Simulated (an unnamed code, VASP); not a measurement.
# Two plane-wave programs on Pb

```
Pb
1.0
     0.00000    2.43755    2.43755
     2.43755    0.00000    2.43755
     2.43755    2.43755    0.00000
Pb
1
Cartesian
  0.0000 0.0000 0.0000
```

Alike in both runs: task single point; functional LDA; k mesh 11 × 11 × 11; occupations fermi-dirac, width 0.1 eV; no spin polarisation.

```csv
,VASP,unnamed code
version,VASP 6.6.1,unnamed code
potentials or method,"VASP PAW LDA potentials, release 64 (Pb_d), cutoff 520 eV","plane waves (420 eV) with PAW, scalar-relativistic"
valence electrons in the cell,14,14
```

|  | VASP | unnamed code | unnamed code less VASP |
| --- | --- | --- | --- |
| pressure (GPa) | 0.0 | 0.0 | -0.04 |

LDA's correlation is that of Perdew and Zunger in VASP and of Perdew and Wang (1992) in the unnamed code.

Spin-orbit coupling is off throughout.

How long it took:

- unnamed code: 1.4 s of wall time on 2 threads of an Arm Neoverse N1, started by `dft run input.yaml --threads 2 --pin off --max-ram 5120MiB --backend cpu --events-out ev --progress --plain --runs-dir out`.

Each run was timed once on a shared host, so it is rough. A run may also have computed things that aren't shown. The unnamed code was a development build.
